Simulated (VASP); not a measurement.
Here is a VASP 6.6.1 calculation.

Contents of INCAR:

```
ALGO = Normal
EDIFF = 1E-7
EDIFFG = -0.005
ENCUT = 500
GGA = CA
GGA_COMPAT = F
IBRION = 2
ISIF = 3
ISMEAR = -1
LASPH = T
LCHARG = F
LREAL = F
LWAVE = F
NELM = 120
NELMIN = 4
NSW = 60
PREC = Accurate
SIGMA = 0.08
```

The input KPOINTS:

```
k-points
0
Gamma
  11 11 11
```

File POSCAR:

```
Br
1.0
    0.0000000000      3.2316520351      3.2316520351
    3.2316520351      0.0000000000      3.2316520351
    3.2316520351      3.2316520351      0.0000000000
Br
2
Direct
   -0.1250000000     -0.1250000000     -0.1250000000
    0.1250000000      0.1250000000      0.1250000000
```

Potentials or basis: VASP PAW LDA potentials, release 64 (Br).

Run with:

```bash
$ cat potpaw_LDA.64/Br/POTCAR > POTCAR
$ mpirun -np 1 vasp_std > vasp.out
```

Q: Estimate the relaxed volume.

A: 38.06 Å³/atom.

Q: Estimate the band gap on the k mesh.

A: Zero (bands 7 and 8 overlap by 1.52 eV).

Q: Predict the relaxed cell.

A: a = 4.757 Å, b = 4.757 Å, c = 4.757 Å, α = 60.00°, β = 60.00°, γ = 60.00°.

Q: Estimate the space group after relaxing (to 0.1 Å).

A: Fd-3m (No. 227).

Final structure:
```yaml
crystal:
  lattice:
    - [0.00000, 3.36380, 3.36380]
    - [3.36380, 0.00000, 3.36380]
    - [3.36380, 3.36380, 0.00000]
  atoms:
    - { symbol: Br, position: [0.87500, 0.87500, 0.87500] }
    - { symbol: Br, position: [0.12500, 0.12500, 0.12500] }
```

The LDA cell relaxation behind this (2 atoms in its input) took 1.8 min (wall time) on one MPI rank of Intel Xeon 8481C. The host was shared with other jobs.
